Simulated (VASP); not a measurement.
A run of VASP 6.6.1 is set up as follows.

INCAR

```
SYSTEM = Ru
PREC = Accurate ; ENCUT = 600
EDIFF = 1E-8 ; ISMEAR = -1
SIGMA = 0.05 ; LREAL = .FALSE.
LASPH = .TRUE. ; NELM = 100
ALGO = Normal ; ISIF = 3
LWAVE = .FALSE. ; LCHARG = .FALSE.
GGA = PS ; NBANDS = 21
IBRION = 6 ; NFREE = 2
POTIM = 0.015 ; NSW = 1
```

Contents of KPOINTS:

```
regular mesh
0
G
  10 10 6
  0 0 0
```

POSCAR

```
Ru
1.0
    2.7058000000      0.0000000000      0.0000000000
   -1.3529000000      2.3432915376      0.0000000000
    0.0000000000      0.0000000000      4.2819000000
Ru
2
Direct
    0.6666666667      0.3333333333      0.7500000000
    0.3333333333      0.6666666667      0.2500000000
```

Potentials or basis: VASP PAW PBE potentials, release 64 (Ru_pv).

The run is started by

```bash
$ cat potpaw_PBE.64/Ru_pv/POTCAR > POTCAR
$ mpirun -np 1 vasp_std > vasp.out
```

**Question.** Predict the Voigt bulk modulus.

**Answer.** 319 GPa.

**Question.** Predict the highest phonon frequency at Γ.

**Answer.** 234 cm⁻¹.

Phonon frequencies in cm⁻¹ (negative: imaginary):
```csv
q point,frequencies
"(0.000, 0.000, 0.000)",0 0 0 199 199 234
```

On the elastic constants: the pressures along x, y and z are −4.7, −4.7 and −9.4 GPa, from OUTCAR's first "in kB" line. With IBRION = 6, VASP's tables follow a convention in which the nine constants of the upper-left block (C11, C12, …, C33) lack the cell's pressure, while stability, moduli and sound speeds follow from the slopes of stress against strain, which include it. So each of those nine had the mean of the pressures along its two axes added, and the others, such as C44, are unchanged. For a stress that isn't hydrostatic this is approximate, and the constants may still be off by about 4.7 GPa. That makes C11 590 GPa in place of 595, and the Voigt bulk modulus 319 GPa in place of 326.

Caveat: the cell is under stress, which shifts elastic constants; the PAW data sets were made with another functional, which shifts forces and pressure a little.

Time and hardware: the PBEsol elastic-constant run behind this (2 atoms in its input) needed 17 min on one MPI rank of Intel Xeon 8259CL. The host was shared with other jobs.
